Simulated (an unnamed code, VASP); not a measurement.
OsBr: VASP beside the unnamed code

```xyz
4
Lattice="3.4797 0.0000 0.0000 0.0000 3.0548 0.0000 0.0000 0.0000 9.4470" Properties=species:S:1:pos:R:3 pbc="T T T"
Os    2.6098    0.0000    5.4850
Os    0.8699    0.0000    3.9621
Br    2.6098    1.5274    2.1354
Br    0.8699    1.5274    7.3117
```

Alike in both runs: functional PBE; k mesh 14 × 16 × 6; occupations gaussian, width 0.1 eV; no spin polarisation.

The unnamed code relaxed the structure, and its values are those at the end. VASP's run is a single point on that final structure, the one shown.

```csv
,VASP,unnamed code
version,VASP 6.6.1,unnamed code
potentials or method,"VASP PAW PBE potentials, release 64 (Os_sv_GW, Br)","scalar-relativistic, plane waves, PAW"
plane-wave cutoff (eV),560,420
valence electrons in the cell,46,46
```

```tsv
	VASP	unnamed code	unnamed code less VASP
gap on the k mesh at the Fermi level (eV)	none	none	-
pressure (GPa)	-0.3	0.0	+0.30
rms of the force components (eV/Å)	0.033	0.001	-0.0320
```

A gap of «none» marks a metal or a gap that the smearing closes. The functional is the same, so the differences come from potentials, cutoffs and numerics.

Spin-orbit coupling is off throughout.

Cost of the runs:

|  | VASP | unnamed code |
| --- | --- | --- |
| wall time | not given | 122 s |
| run on | 1 core | 1 thread |
| processor | AMD EPYC 9R45 (Zen 5) | Arm Neoverse V2 |
| launch command | `mpirun -np 1 vasp_std > vasp.out` | `dft run input.yaml --threads 1 --pin off --max-ram 2560MiB --backend cpu --events-out ev --progress --plain --runs-dir out` |

Each time is that of a single run on a host shared with other jobs, which can slow it. The unnamed code's time covers its whole relaxation, of 4 steps. The unnamed code was a development build. These times show the scale of the cost.
